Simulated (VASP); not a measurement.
# ZnS (P6_3mc) in VASP: further runs

The runs below take ZnS through single point, with PBEsol.

Program: VASP 6.6.1. These are calculated values, not measurements. Logs are shortened: lines on timing, memory, paths and dates and some standing lists are left out, and cuts for length are marked.

## Step 1: The cell of the first run

Symmetry: P6_3mc, No. 186, hexagonal system. Conventional cell: a = 3.821 Å, b = 3.821 Å, c = 6.202 Å, α = 90.00°, β = 90.00°, γ = 120.00°. Zn (site symmetry 3m) has 4 S at 2.33 to 2.34 Å within 3.1 Å. Within 3.1 Å of S (site symmetry 3m) lie 4 Zn at 2.33 to 2.34 Å.

## Step 2: Single point, PBEsol

Input file INCAR:

```
ALGO = Normal
EDIFF = 1E-7
ENCUT = 520
GGA = PS
ISIF = 2
ISMEAR = 0
LASPH = True
LCHARG = True
LELF = True
LREAL = False
LVHAR = True
LWAVE = False
NBANDS = 26
NELM = 100
PREC = Accurate
SIGMA = 0.1
```

Input file KPOINTS:

```
k-points
0
Gamma
  6 6 4
```

Input file POSCAR:

```
ZnS
1.0
    3.8206924600      0.0000000000      0.0000000000
   -1.9103462300      3.3088167300      0.0000000000
    0.0000000000      0.0000000000      6.2024108700
Zn S
2 2
Direct
    0.3333333300      0.6666666700      0.0000000000
    0.6666666700      0.3333333300      0.5000000000
    0.3333333300      0.6666666700      0.3750000000
    0.6666666700      0.3333333300      0.8750000000
```

Potentials or basis: VASP PAW PBE potentials, release 64 (Zn, S).

Run with:

```sh
$ cat potpaw_PBE.64/Zn/POTCAR potpaw_PBE.64/S/POTCAR > POTCAR
$ mpirun -np 1 vasp_std > vasp.out
```

OUTCAR:

```text
EDIFF = 1E-7
   ENCUT = 520
   GGA = PS
   ISIF = 2
   ISMEAR = 0
   LASPH = True
   LREAL = False
   NELM = 100
   PREC = Accurate

 ion  position               nearest neighbor table
   1  0.333  0.667  0.000-   3 2.33   4 2.34   4 2.34   4 2.34
   2  0.667  0.333  0.500-   4 2.33   3 2.34   3 2.34   3 2.34
   3  0.333  0.667  0.375-   1 2.33   2 2.34   2 2.34   2 2.34
   4  0.667  0.333  0.875-   2 2.33   1 2.34   1 2.34   1 2.34

  LATTYP: Found a hexagonal cell.
 ALAT       =     3.8206924600
 C/A-ratio  =     1.6233734944

  Lattice vectors:

 A1 = (   3.8206924600,   0.0000000000,   0.0000000000)
 A2 = (  -1.9103462300,   3.3088167300,   0.0000000000)
 A3 = (   0.0000000000,   0.0000000000,   6.2024108700)

Analysis of symmetry for initial positions (statically):
=====================================================================
 Subroutine PRICEL returns:
 Original cell was already a primitive cell.

 Routine SETGRP: Setting up the symmetry group for a
 hexagonal supercell.

 Subroutine GETGRP returns: Found 12 space group operations
 (whereof  6 operations were pure point group operations)
 out of a pool of 24 trial point group operations.

The static configuration has the point symmetry C_3v.
 The point group associated with its full space group is C_6v.

Analysis of symmetry for dynamics (positions and initial velocities):
=====================================================================
 Subroutine PRICEL returns:
 Original cell was already a primitive cell.

 Routine SETGRP: Setting up the symmetry group for a
 hexagonal supercell.

 Subroutine GETGRP returns: Found 12 space group operations
 (whereof  6 operations were pure point group operations)
 out of a pool of 24 trial point group operations.

The dynamic configuration has the point symmetry C_3v.
 The point group associated with its full space group is C_6v.

 Subroutine INISYM returns: Found 12 space group operations
 (whereof  6 operations are pure point group operations),
 and found     1 'primitive' translations

----------------------------------------------------------------------------------------

                                     Primitive cell

  volume of cell :      78.4107

  direct lattice vectors                    reciprocal lattice vectors
     3.820692460  0.000000000  0.000000000     0.261732660  0.151111422  0.000000000
    -1.910346230  3.308816730  0.000000000     0.000000000  0.302222843  0.000000000
     0.000000000  0.000000000  6.202410870     0.000000000  0.000000000  0.161227629

  length of vectors
     3.820692460  3.820692460  6.202410870     0.302222843  0.302222843  0.161227629

  position of ions in fractional coordinates (direct lattice)
     0.333333330  0.666666670  0.000000000
     0.666666670  0.333333330  0.500000000
     0.333333330  0.666666670  0.375000000
     0.666666670  0.333333330  0.875000000

  ion indices of the primitive-cell ions
   primitive index   ion index
                 1           1
                 2           2
                 3           3
                 4           4

----------------------------------------------------------------------------------------

 KPOINTS: k-points

Automatic generation of k-mesh.
 Grid dimensions read from file:
 generate k-points for:    6    6    4

 Generating k-lattice:

  Cartesian coordinates                     Fractional coordinates (reciprocal lattice)
     0.043622110  0.025185237  0.000000000     0.166666667  0.000000000  0.000000000
     0.000000000  0.050370474  0.000000000     0.000000000  0.166666667  0.000000000
     0.000000000  0.000000000  0.040306907     0.000000000  0.000000000  0.250000000

  Length of vectors
     0.050370474  0.050370474  0.040306907

  Shift w.r.t. Gamma in fractional coordinates (k-lattice)
     0.000000000  0.000000000  0.000000000

 Subroutine IBZKPT returns following result:
 ===========================================

 Found     21 irreducible k-points:

 Following reciprocal coordinates:
            Coordinates               Weight
  0.000000  0.000000  0.000000      1.000000
  0.166667  0.000000  0.000000      6.000000
  0.333333  0.000000  0.000000      6.000000
  0.500000  0.000000  0.000000      3.000000
  0.166667  0.166667  0.000000      6.000000
  0.333333  0.166667  0.000000     12.000000
[... 13 lines left out ...]
  0.333333  0.166667  0.500000     12.000000
  0.333333  0.333333  0.500000      2.000000
   k-points           NKPTS =     21   k-points in BZ     NKDIM =     21   number of bands    NBANDS=     26
   number of dos      NEDOS =    301   number of ions     NIONS =      4
   total plane-waves  NPLWV =  37632
   dimension x,y,z NGX =    28 NGY =   28 NGZ =   48
   dimension x,y,z NGXF=    56 NGYF=   56 NGZF=   96
   ions per type =               2   2
   NGX,Y,Z   is equivalent  to a cutoff of  12.18, 12.18, 12.87 a.u.
   NGXF,Y,Z  is equivalent  to a cutoff of  24.37, 24.37, 25.73 a.u.
 SYSTEM =  unknown system
   PREC   = accura    normal or accurate (medium, high low for compatibility)
   ISTART =      0    job   : 0-new  1-cont  2-samecut
   ICHARG =      2    charge: 1-file 2-atom 10-const
   ISPIN  =      1    spin polarized calculation?
   LNONCOLLINEAR =      F non collinear calculations
   LSORBIT =      F    spin-orbit coupling
   LASPH  =      T    aspherical Exc in radial PAW
   ENCUT  =  520.0 eV  38.22 Ry    6.18 a.u.   7.10  7.10 11.53*2*pi/ulx,y,z
   NELM   =    100;   NELMIN=  2; NELMDL= -5     # of ELM steps
   EDIFF  = 0.1E-06   stopping-criterion for ELM
   LREAL  =      F    real-space projection
   EDIFFG = 0.1E-05   stopping-criterion for IOM
   NSW    =      0    number of steps for IOM
   IBRION =     -1    ionic relax: 0-MD 1-quasi-New 2-CG
   NFREE  =      0    steps in history (QN), initial steepest desc. (CG)
   ISIF   =      2    stress and relaxation
   ISYM   =      2    0-nonsym 1-usesym 2-fastsym
   POTIM  = 0.5000    time-step for ionic-motion
   TEBEG  =    0.0;   TEEND  =   0.0 temperature during run
   PSTRESS=    0.0 pullay stress
   NELECT =      36.0000    total number of electrons
   NUPDOWN=      -1.0000    fix difference up-down
   EMIN   =  10.00;   EMAX   =-10.00  energy-range for DOS
   EFERMI =   0.00;   METHOD = LEGACY
   ISMEAR =     0;   SIGMA  =   0.10  broadening in eV -4-tet -1-fermi 0-gaus
   EFERMI_NEDOS =   21; number of points for ismear=-14 and -15
   IALGO  =     38    algorithm
   IMIX   =      4    mixing-type and parameters
     AMIX     =   0.40;   BMIX     =  1.00
     AMIX_MAG =   1.60;   BMIX_MAG =  1.00
  volume/ion in A,a.u.               =      19.60       132.29
  Fermi-wavevector in a.u.,A,eV,Ry     =   1.262943  2.386617 21.701647  1.595026
  Thomas-Fermi vector in A             =   2.396326
   LORBIT       =      0    0 simple, 1 ext, 2 COOP (PROOUT), +10 PAW based schemes
   GGA     = PS    functional components
   LHFCALC =     F    Hartree Fock is set to
   AEXX    =    0.0000 exact exchange contribution
   IVDW    =     0    specifies the selected vdW correction
   LEPSILON=     F    determine dielectric tensor
   LRPA    =     F    only Hartree local field effects (RPA)
 non-spin polarized calculation
 Gauss-broadening in eV      SIGMA  =   0.10
  energy-cutoff  :      520.00
  volume of cell :       78.41
 maximum number of plane-waves:      2133
   NGX = 15   NGY = 15   NGZ = 23

 number of electron      35.9999976 magnetization

 Free energy of the ion-electron system (eV)
  ---------------------------------------------------
  ext. energy  EPLUGINS =         0.00000000
  ---------------------------------------------------
  free energy    TOTEN  =       -15.15694625 eV

  energy without entropy =      -15.15694625  energy(sigma->0) =      -15.15694625

 E-fermi :   2.4912     XC(G=0):  -9.8706

 val. band max:        2.0797919229   @ k =   0.0000   0.0000   0.0000
 cond. band min:       4.1783989049   @ k =   0.0000   0.0000   0.0000
 fundamental gap:      2.0986069821
 Fermi energy:         2.4911903222

 k-point     1 :       0.0000    0.0000    0.0000
  band No.  band energies     occupation
      1     -11.1334      2.00000
      2     -10.1493      2.00000
      3      -4.3126      2.00000
      4      -4.2947      2.00000
      5      -4.2947      2.00000
      6      -4.2105      2.00000
[... 18 lines left out ...]
     25       9.6925      0.00000
     26      11.2724      0.00000

 k-point     2 :       0.1667    0.0000    0.0000
  band No.  band energies     occupation
      1     -10.9486      2.00000
      2     -10.0522      2.00000
      3      -4.3126      2.00000
      4      -4.2736      2.00000
      5      -4.2606      2.00000
      6      -4.1882      2.00000
[... 18 lines left out ...]
     25      10.2412      0.00000
     26      10.5020      0.00000

 k-point     3 :       0.3333    0.0000    0.0000
  band No.  band energies     occupation
      1     -10.5033      2.00000
      2      -9.8817      2.00000
      3      -4.3075      2.00000
      4      -4.2134      2.00000
      5      -4.2085      2.00000
      6      -4.0672      2.00000
[... 18 lines left out ...]
     25      10.7209      0.00000
     26      11.6731      0.00000

 k-point     4 :       0.5000    0.0000    0.0000
  band No.  band energies     occupation
      1     -10.1931      2.00000
      2      -9.8523      2.00000
      3      -4.2934      2.00000
      4      -4.1925      2.00000
      5      -4.0750      2.00000
      6      -4.0537      2.00000
[... 18 lines left out ...]
     25      11.0622      0.00000
     26      13.4128      0.00000
[... 409 lines left out ...]
      1     -10.2886      2.00000
      2     -10.2886      2.00000
      3      -4.2994      2.00000
      4      -4.2994      2.00000
      5      -4.1774      2.00000
      6      -4.1774      2.00000
[... 18 lines left out ...]
     25      10.3715      0.00000
     26      10.3715      0.00000

 k-point    20 :       0.3333    0.1667    0.5000
  band No.  band energies     occupation
      1     -10.0166      2.00000
      2     -10.0166      2.00000
      3      -4.2601      2.00000
      4      -4.2601      2.00000
      5      -4.1074      2.00000
      6      -4.1074      2.00000
[... 18 lines left out ...]
     25      11.0581      0.00000
     26      11.0581      0.00000

 k-point    21 :       0.3333    0.3333    0.5000
  band No.  band energies     occupation
      1      -9.9233      2.00000
      2      -9.9233      2.00000
      3      -4.1882      2.00000
      4      -4.1882      2.00000
      5      -4.1334      2.00000
      6      -4.1334      2.00000
[... 18 lines left out ...]
     25      11.7007      0.00000
     26      11.7007      0.00000

------------------------ aborting loop because EDIFF is reached ----------------------------------------

  FORCE on cell =-STRESS in cart. coord.  units (eV):
  Direction    XX          YY          ZZ          XY          YZ          ZX
  --------------------------------------------------------------------------------------
  -------------------------------------------------------------------------------------
  Total       -0.8165127     -0.8165127     -0.1844697      0.0000000      0.0000000      0.0000000
  in kB      -16.6839245    -16.6839245     -3.7692970      0.0000000      0.0000000      0.0000000
  external PRESSURE =     -12.3790487 kB  Pullay stress =       0.0000000 kB

 VOLUME and BASIS-vectors are now :
 -----------------------------------------------------------------------------
  energy-cutoff  :      520.00
  volume of cell :       78.41
      direct lattice vectors                 reciprocal lattice vectors
     3.820692460  0.000000000  0.000000000     0.261732660  0.151111422  0.000000000
    -1.910346230  3.308816730  0.000000000     0.000000000  0.302222843  0.000000000
     0.000000000  0.000000000  6.202410870     0.000000000  0.000000000  0.161227629

 POSITION                                       TOTAL-FORCE (eV/Angst)
 -----------------------------------------------------------------------------------
     -0.00000      2.20588      0.00000         0.000000     -0.000000     -0.043841
      1.91035      1.10294      3.10121         0.000000      0.000000     -0.043841
     -0.00000      2.20588      2.32590        -0.000000      0.000000      0.043841
      1.91035      1.10294      5.42711         0.000000     -0.000000      0.043841
 -----------------------------------------------------------------------------------
    total drift:                               -0.000011      0.000006     -0.000415

  FREE ENERGIE OF THE ION-ELECTRON SYSTEM (eV)
  ---------------------------------------------------
  free  energy   TOTEN  =       -15.1569462456 eV

  energy  without entropy=      -15.1569462456  energy(sigma->0) =      -15.15694625
```

Wall time 28 s (1 thread of Intel Xeon Platinum 8488C (Sapphire Rapids), shared host); peak memory 0.19 GiB.

Results:

```yaml
Free_energy: -15.1569 eV
Pressure: -1.2 GPa
Largest_force: 0.044 eV/Å
Band_gap_on_the_k_mesh: 2.10 eV, direct
```

Forces on the atoms (eV/Å):
```
Zn   0.000  0.000 -0.044
Zn   0.000  0.000 -0.044
S    0.000  0.000  0.044
S    0.000  0.000  0.044
```

Caveat: the PAW data sets were made with another functional, which shifts forces and pressure a little. Expect the measured gap to be larger: semilocal functionals such as PBEsol lack the derivative discontinuity.

## Step 3: Single point, PBEsol

This run uses another cell than the first one, of 19.22 Å³/atom, 0.981 times its volume.

Input file INCAR:

```
SYSTEM = ZnS
  ALGO = Normal
  EDIFF = 1E-6
  ENCUT = 520
  GGA = PS
  ISIF = 2
  ISMEAR = 0
  LASPH = .TRUE.
  LCHARG = .FALSE.
  LREAL = .FALSE.
  LWAVE = .FALSE.
  NBANDS = 26
  NELM = 80
  PREC = Accurate
  SIGMA = 0.02
```

Input file KPOINTS:

```
k-points
0
G
  9 9 6
  0 0 0
```

Input file POSCAR:

```
ZnS
1.0
    3.7818726706      0.0000000000      0.0000000000
   -1.8909363353      3.2751978066      0.0000000000
    0.0000000000      0.0000000000      6.2080862171
Zn S
2 2
Direct
    0.3333333333      0.6666666667      0.0004882067
    0.6666666667      0.3333333333      0.5004882067
    0.3333333333      0.6666666667      0.3745117933
    0.6666666667      0.3333333333      0.8745117933
```

Potentials or basis: VASP PAW PBE potentials, release 64 (Zn, S).

Run with:

```sh
$ cat potpaw_PBE.64/Zn/POTCAR potpaw_PBE.64/S/POTCAR > POTCAR
$ mpirun -np 1 vasp_std > vasp.out
```

Wall time 71 s (1 thread of Intel Xeon Platinum 8488C (Sapphire Rapids), shared host); peak memory 0.23 GiB.

The run converged. Its results:

```
Free energy            : -15.1673 eV
Pressure               : 0.2 GPa
Largest force          : 0.004 eV/Å
Band gap on the k mesh : 2.16 eV, direct
```

Forces on the atoms (eV/Å):
```
Zn   0.000  0.000 -0.004
Zn   0.000  0.000 -0.004
S    0.000  0.000  0.004
S    0.000  0.000  0.004
```

Levels at points of the mesh, in eV from the valence-band top:
```tsv
k point	band 15	band 16	band 17	band 18	band 19	band 20	band 21	band 22
(0.00, 0.00, 0.00)	-0.94	-0.09	0.00	0.00	2.16	3.03	6.21	6.21
(0.00, 0.00, 0.50)	-0.49	-0.49	-0.49	-0.49	3.51	3.51	6.67	6.67
```

Caveat: the PAW data sets were made with another functional, which shifts forces and pressure a little.
